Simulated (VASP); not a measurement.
Here is a VASP 6.6.1 calculation.

INCAR

```
SYSTEM = Te
  ALGO = Normal
  EDIFF = 1E-6
  ENCUT = 520
  GGA = PS
  ISIF = 2
  ISMEAR = -1
  IVDW = 13
  LASPH = .True.
  LCHARG = .False.
  LREAL = .False.
  LWAVE = .False.
  NBANDS = 13
  NELM = 80
  PREC = Accurate
  SIGMA = 0.1
```

File KPOINTS:

```
k-points
0
Gamma
  10 10 10
  0 0 0
```

The input POSCAR:

```
Te
1.0
    0.0000000000      2.9428865435      2.9428865435
    2.9428865435      0.0000000000      2.9428865435
    2.9428865435      2.9428865435      0.0000000000
Te
2
Direct
   -0.1250000000     -0.1250000000     -0.1250000000
    0.1250000000      0.1250000000      0.1250000000
```

Potentials or basis: VASP PAW PBE potentials, release 64 (Te).

Launch:

```console
$ cat potpaw_PBE.64/Te/POTCAR > POTCAR
$ mpirun -np 1 vasp_std > vasp.out
```

Problem. Predict the band gap on the k mesh.

Solution. Zero (bands 6 and 7 overlap by 2.94 eV).

Problem. What does it give for the pressure?

Solution. 51.5 GPa.

Problem. Estimate the dispersion energy per atom.

Solution. -0.361 eV.

Caveat: the cell stands under pressure; the PAW data sets were made with another functional, which shifts forces and pressure a little; spin-orbit coupling is left out, which moves the levels of the heavy elements.

Timing: the PBEsol+D4 single point behind this (2 atoms in its input) took 16 s of wall time on one MPI rank of Intel Xeon Platinum 8488C (Sapphire Rapids). The host was shared with other jobs.
